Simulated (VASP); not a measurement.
# PtSe2 in VASP: a series of runs

PtSe2 is run at these levels: PBE, r2SCAN; tasks: single point.

Program: VASP 6.6.1. These are calculated values, not measurements. Logs are shortened: lines on timing, memory, paths and dates and some standing lists are left out, and cuts for length are marked.

## 1. The cell of the first run

The cell holds a slab with vacuum, 3 atoms: a = 3.703 Å, b = 3.703 Å, c = 30.062 Å, α = 90.00°, β = 90.00°, γ = 120.00°.

## 2. Single point, PBE

The input, INCAR:

```
PREC = Accurate
ENCUT = 520
EDIFF = 1E-6
ISMEAR = 0
SIGMA = 0.01
LREAL = False
LASPH = True
NELM = 80
ALGO = Normal
ISIF = 2
LWAVE = False
LCHARG = True
LDIPOL = True
IDIPOL = 3
DIPOL = 0.5 0.5 0.299
GGA = PE
LELF = True
LVHAR = True
LVACPOTAV = True
NBANDS = 18
```

The input, KPOINTS:

```
regular mesh
0
Gamma
  12 12 1
```

The input, POSCAR:

```
PtSe2
1.0
    3.7027862657      0.0000000000      0.0000000000
   -1.8513931328      3.2067069709      0.0000000000
    0.0000000000      0.0000000000     30.0620632936
Pt Se
1 2
Direct
    0.0000000000      0.0000000000      0.2993806484
    0.3333333333      0.6666666667      0.3432360073
    0.6666666667      0.3333333333      0.2555252894
```

Potentials or basis: VASP PAW PBE potentials, release 64 (Pt, Se).

Started as:

```bash
cat potpaw_PBE.64/Pt/POTCAR potpaw_PBE.64/Se/POTCAR > POTCAR
mpirun -np 1 vasp_std > vasp.out
```

OUTCAR:

```text
PREC = Accurate
   ENCUT = 520
   EDIFF = 1E-6
   ISMEAR = 0
   LREAL = False
   LASPH = True
   NELM = 80
   ISIF = 2
   GGA = PE

 ion  position               nearest neighbor table
   1  0.000  0.000  0.299-   2 2.51   2 2.51   2 2.51   3 2.51   3 2.51   3 2.51
   2  0.333  0.667  0.343-   1 2.51   1 2.51   1 2.51
   3  0.667  0.333  0.256-   1 2.51   1 2.51   1 2.51

  LATTYP: Found a hexagonal cell.
 ALAT       =     3.7027862657
 C/A-ratio  =     8.1187681752

  Lattice vectors:

 A1 = (   3.7027862657,   0.0000000000,   0.0000000000)
 A2 = (  -1.8513931328,   3.2067069709,   0.0000000000)
 A3 = (   0.0000000000,   0.0000000000,  30.0620632936)

Analysis of symmetry for initial positions (statically):
=====================================================================
 Subroutine PRICEL returns:
 Original cell was already a primitive cell.

 Routine SETGRP: Setting up the symmetry group for a
 hexagonal supercell.

 Subroutine GETGRP returns: Found 12 space group operations
 (whereof  6 operations were pure point group operations)
 out of a pool of 24 trial point group operations.

The static configuration has the point symmetry C_3v.
 The point group associated with its full space group is D_3d.

Analysis of symmetry for dynamics (positions and initial velocities):
=====================================================================
 Subroutine PRICEL returns:
 Original cell was already a primitive cell.

 Routine SETGRP: Setting up the symmetry group for a
 hexagonal supercell.

 Subroutine GETGRP returns: Found 12 space group operations
 (whereof  6 operations were pure point group operations)
 out of a pool of 24 trial point group operations.

The dynamic configuration has the point symmetry C_3v.
 The point group associated with its full space group is D_3d.

 Subroutine INISYM returns: Found 12 space group operations
 (whereof  6 operations are pure point group operations),
 and found     1 'primitive' translations

----------------------------------------------------------------------------------------

                                     Primitive cell

  volume of cell :     356.9494

  direct lattice vectors                    reciprocal lattice vectors
     3.702786266  0.000000000  0.000000000     0.270066898  0.155923196  0.000000000
    -1.851393133  3.206706971  0.000000000     0.000000000  0.311846392  0.000000000
     0.000000000  0.000000000 30.062063294     0.000000000  0.000000000  0.033264516

  length of vectors
     3.702786266  3.702786266 30.062063294     0.311846392  0.311846392  0.033264516

  position of ions in fractional coordinates (direct lattice)
     0.000000000  0.000000000  0.299380648
     0.333333333  0.666666667  0.343236007
     0.666666667  0.333333333  0.255525289

  ion indices of the primitive-cell ions
   primitive index   ion index
                 1           1
                 2           2
                 3           3

----------------------------------------------------------------------------------------

 KPOINTS: regular mesh

Automatic generation of k-mesh.
 Grid dimensions read from file:
 generate k-points for:   12   12    1

 Generating k-lattice:

  Cartesian coordinates                     Fractional coordinates (reciprocal lattice)
     0.022505575  0.012993600  0.000000000     0.083333333 -0.000000000  0.000000000
     0.000000000  0.025987199  0.000000000     0.000000000  0.083333333  0.000000000
     0.000000000  0.000000000  0.033264516     0.000000000  0.000000000  1.000000000

  Length of vectors
     0.025987199  0.025987199  0.033264516

  Shift w.r.t. Gamma in fractional coordinates (k-lattice)
     0.000000000  0.000000000  0.000000000

 Subroutine IBZKPT returns following result:
 ===========================================

 Found     19 irreducible k-points:

 Following reciprocal coordinates:
            Coordinates               Weight
  0.000000  0.000000  0.000000      1.000000
  0.083333  0.000000  0.000000      6.000000
  0.166667  0.000000  0.000000      6.000000
  0.250000  0.000000  0.000000      6.000000
  0.333333  0.000000  0.000000      6.000000
  0.416667  0.000000  0.000000      6.000000
[... 11 lines left out ...]
  0.333333  0.250000  0.000000     12.000000
  0.333333  0.333333  0.000000      2.000000
   k-points           NKPTS =     19   k-points in BZ     NKDIM =     19   number of bands    NBANDS=     18
   number of dos      NEDOS =    301   number of ions     NIONS =      3
   total plane-waves  NPLWV = 175616
   dimension x,y,z NGX =    28 NGY =   28 NGZ =  224
   dimension x,y,z NGXF=    56 NGYF=   56 NGZF=  448
   ions per type =               1   2
   NGX,Y,Z   is equivalent  to a cutoff of  12.57, 12.57, 12.39 a.u.
   NGXF,Y,Z  is equivalent  to a cutoff of  25.14, 25.14, 24.77 a.u.
 SYSTEM =  unknown system
   PREC   = accura    normal or accurate (medium, high low for compatibility)
   ISTART =      0    job   : 0-new  1-cont  2-samecut
   ICHARG =      2    charge: 1-file 2-atom 10-const
   ISPIN  =      1    spin polarized calculation?
   LNONCOLLINEAR =      F non collinear calculations
   LSORBIT =      F    spin-orbit coupling
   LASPH  =      T    aspherical Exc in radial PAW
   ENCUT  =  520.0 eV  38.22 Ry    6.18 a.u.   6.88  6.88 55.90*2*pi/ulx,y,z
   NELM   =     80;   NELMIN=  2; NELMDL= -5     # of ELM steps
   EDIFF  = 0.1E-05   stopping-criterion for ELM
   LREAL  =      F    real-space projection
   EDIFFG = 0.1E-04   stopping-criterion for IOM
   NSW    =      0    number of steps for IOM
   IBRION =     -1    ionic relax: 0-MD 1-quasi-New 2-CG
   NFREE  =      0    steps in history (QN), initial steepest desc. (CG)
   ISIF   =      2    stress and relaxation
   ISYM   =      2    0-nonsym 1-usesym 2-fastsym
   POTIM  = 0.5000    time-step for ionic-motion
   TEBEG  =    0.0;   TEEND  =   0.0 temperature during run
   PSTRESS=    0.0 pullay stress
   NELECT =      22.0000    total number of electrons
   NUPDOWN=      -1.0000    fix difference up-down
   EMIN   =  10.00;   EMAX   =-10.00  energy-range for DOS
   EFERMI =   0.00;   METHOD = LEGACY
   ISMEAR =     0;   SIGMA  =   0.01  broadening in eV -4-tet -1-fermi 0-gaus
   EFERMI_NEDOS =   21; number of points for ismear=-14 and -15
   IALGO  =     38    algorithm
   IMIX   =      4    mixing-type and parameters
     AMIX     =   0.40;   BMIX     =  1.00
     AMIX_MAG =   1.60;   BMIX_MAG =  1.00
  volume/ion in A,a.u.               =     118.98       802.94
  Fermi-wavevector in a.u.,A,eV,Ry     =   0.646666  1.222022  5.689646  0.418177
  Thomas-Fermi vector in A             =   1.714723
   LORBIT       =      0    0 simple, 1 ext, 2 COOP (PROOUT), +10 PAW based schemes
   GGA     = PE    functional components
   LHFCALC =     F    Hartree Fock is set to
   AEXX    =    0.0000 exact exchange contribution
   IVDW    =     0    specifies the selected vdW correction
   LEPSILON=     F    determine dielectric tensor
   LRPA    =     F    only Hartree local field effects (RPA)
 non-spin polarized calculation
 Gauss-broadening in eV      SIGMA  =   0.01
  energy-cutoff  :      520.00
  volume of cell :      356.95
 maximum number of plane-waves:      9674
 NGX is ok and might be reduce to    28
   NGX = 13   NGY = 13   NGZ =111

 dipolmoment           0.000000      0.000000     -0.000004 electrons x Angstroem

 number of electron      22.0000000 magnetization

 dipolmoment           0.000000      0.000000      0.000005 electrons x Angstroem

 Free energy of the ion-electron system (eV)
  ---------------------------------------------------
  ext. energy  EPLUGINS =         0.00000000
  ---------------------------------------------------
  free energy    TOTEN  =       -14.28393102 eV

  energy without entropy =      -14.28393102  energy(sigma->0) =      -14.28393102

 E-fermi :  -3.6922     XC(G=0):  -2.2722

 val. band max:       -3.7637674536   @ k =   0.0833   0.0000   0.0000
 cond. band min:      -2.3807152389   @ k =   0.2500   0.0000   0.0000
 fundamental gap:      1.3830522147
 Fermi energy:        -3.6922052081

 k-point     1 :       0.0000    0.0000    0.0000
  band No.  band energies     occupation
      1     -17.8513      2.00000
      2     -16.0512      2.00000
      3      -8.9412      2.00000
      4      -8.9052      2.00000
      5      -8.9052      2.00000
      6      -6.6694      2.00000
[... 10 lines left out ...]
     17       1.8859      0.00000
     18       2.3163      0.00000

 k-point     2 :       0.0833    0.0000    0.0000
  band No.  band energies     occupation
      1     -17.7754      2.00000
      2     -16.0554      2.00000
      3      -8.9226      2.00000
      4      -8.8636      2.00000
      5      -8.8597      2.00000
      6      -6.7743      2.00000
[... 10 lines left out ...]
     17       2.2235      0.00000
     18       2.4596      0.00000

 k-point     3 :       0.1667    0.0000    0.0000
  band No.  band energies     occupation
      1     -17.5574      2.00000
      2     -16.0679      2.00000
      3      -8.9435      2.00000
      4      -8.7394      2.00000
      5      -8.6482      2.00000
      6      -7.1585      2.00000
[... 10 lines left out ...]
     17       2.5629      0.00000
     18       2.6295      0.00000

 k-point     4 :       0.2500    0.0000    0.0000
  band No.  band energies     occupation
      1     -17.2286      2.00000
      2     -16.0887      2.00000
      3      -8.9458      2.00000
      4      -8.5960      2.00000
      5      -8.4012      2.00000
      6      -7.7317      2.00000
[... 10 lines left out ...]
     17       2.8491      0.00000
     18       3.1256      0.00000

 k-point     5 :       0.3333    0.0000    0.0000
  band No.  band energies     occupation
      1     -16.8501      2.00000
      2     -16.1155      2.00000
      3      -9.2040      2.00000
      4      -8.5004      2.00000
      5      -8.3976      2.00000
      6      -7.6871      2.00000
[... 10 lines left out ...]
     17       3.3991      0.00000
     18       3.6082      0.00000

 k-point     6 :       0.4167    0.0000    0.0000
  band No.  band energies     occupation
      1     -16.5221      2.00000
      2     -16.1463      2.00000
      3      -9.7174      2.00000
      4      -8.4723      2.00000
      5      -8.1194      2.00000
      6      -7.4721      2.00000
[... 10 lines left out ...]
     17       3.8440      0.00000
     18       4.4767      0.00000

 k-point     7 :       0.5000    0.0000    0.0000
  band No.  band energies     occupation
      1     -16.3778      2.00000
      2     -16.1702      2.00000
      3      -9.9375      2.00000
      4      -8.4709      2.00000
      5      -7.7802      2.00000
      6      -7.6004      2.00000
[... 10 lines left out ...]
     17       4.4267      0.00000
     18       4.9403      0.00000

 k-point     8 :       0.0833    0.0833    0.0000
  band No.  band energies     occupation
      1     -17.6284      2.00000
      2     -16.0637      2.00000
      3      -8.9325      2.00000
      4      -8.7867      2.00000
      5      -8.7163      2.00000
      6      -6.9265      2.00000
[... 10 lines left out ...]
     17       2.5263      0.00000
     18       2.7215      0.00000
[... 124 lines left out ...]
     17       3.8688      0.00000
     18       3.9958      0.00000

 k-point    15 :       0.3333    0.1667    0.0000
  band No.  band energies     occupation
      1     -16.4106      2.00000
      2     -16.1481      2.00000
      3      -9.4775      2.00000
      4      -8.6361      2.00000
      5      -8.0068      2.00000
      6      -7.4004      2.00000
[... 10 lines left out ...]
     17       4.4300      0.00000
     18       4.7651      0.00000

 k-point    16 :       0.4167    0.1667    0.0000
  band No.  band energies     occupation
      1     -16.2807      2.00000
      2     -16.1706      2.00000
      3      -9.6578      2.00000
      4      -8.6346      2.00000
      5      -7.8450      2.00000
      6      -7.3813      2.00000
[... 10 lines left out ...]
     17       4.5718      0.00000
     18       4.7459      0.00000

 k-point    17 :       0.2500    0.2500    0.0000
  band No.  band energies     occupation
      1     -16.4204      2.00000
      2     -16.1419      2.00000
      3      -9.2202      2.00000
      4      -8.6582      2.00000
      5      -8.2170      2.00000
      6      -7.5203      2.00000
[... 10 lines left out ...]
     17       4.6724      0.00000
     18       4.7235      0.00000

 k-point    18 :       0.3333    0.2500    0.0000
  band No.  band energies     occupation
      1     -16.2337      2.00000
      2     -16.1605      2.00000
      3      -9.3281      2.00000
      4      -8.6896      2.00000
      5      -8.3113      2.00000
      6      -7.3609      2.00000
[... 10 lines left out ...]
     17       4.8931      0.00000
     18       5.3255      0.00000

 k-point    19 :       0.3333    0.3333    0.0000
  band No.  band energies     occupation
      1     -16.1658      2.00000
      2     -16.1658      2.00000
      3      -9.0838      2.00000
      4      -8.7109      2.00000
      5      -8.7109      2.00000
      6      -7.2582      2.00000
[... 10 lines left out ...]
     17       5.0196      0.00000
     18       5.2520      0.00000

------------------------ aborting loop because EDIFF is reached ----------------------------------------

  FORCE on cell =-STRESS in cart. coord.  units (eV):
  Direction    XX          YY          ZZ          XY          YZ          ZX
  --------------------------------------------------------------------------------------
  -------------------------------------------------------------------------------------
  Total        1.1960615      1.1960615      0.4455617      0.0000000      0.0000000      0.0000000
  in kB        5.3685550      5.3685550      1.9999157      0.0000000      0.0000000      0.0000000
  external PRESSURE =       4.2456752 kB  Pullay stress =       0.0000000 kB

 VOLUME and BASIS-vectors are now :
 -----------------------------------------------------------------------------
  energy-cutoff  :      520.00
  volume of cell :      356.95
      direct lattice vectors                 reciprocal lattice vectors
     3.702786266  0.000000000  0.000000000     0.270066898  0.155923196  0.000000000
    -1.851393133  3.206706971  0.000000000     0.000000000  0.311846392  0.000000000
     0.000000000  0.000000000 30.062063294     0.000000000  0.000000000  0.033264516

 POSITION                                       TOTAL-FORCE (eV/Angst)
 -----------------------------------------------------------------------------------
      0.00000      0.00000      9.00000         0.000000      0.000000     -0.000000
     -0.00000      2.13780     10.31838         0.000000     -0.000000      0.174944
      1.85139      1.06890      7.68162        -0.000000      0.000000     -0.174944
 -----------------------------------------------------------------------------------
    total drift:                               -0.000000      0.000000      0.000069

  FREE ENERGIE OF THE ION-ELECTRON SYSTEM (eV)
  ---------------------------------------------------
  free  energy   TOTEN  =       -14.2839310216 eV

  energy  without entropy=      -14.2839310216  energy(sigma->0) =      -14.28393102

 vacuum level on the upper side and lower side of the slab         1.893         1.893
```

Run time: 3.9 min. Hardware: 1 thread of Intel Xeon 8259CL, shared host; peak memory 0.49 GiB.

What came out:

```yaml
Free_energy: -14.2839 eV
Largest_force: 0.175 eV/Å
Band_gap_on_the_k_mesh: 1.38 eV (least direct gap 1.67 eV)
```

Forces in eV/Å, atoms in the order of the input:
```
Pt   0.000  0.000  0.000
Se   0.000  0.000  0.175
Se   0.000  0.000 -0.175
```

Caveat: spin-orbit coupling is left out, which moves the levels of the heavy elements.

(Continued in part 2 of 2.)
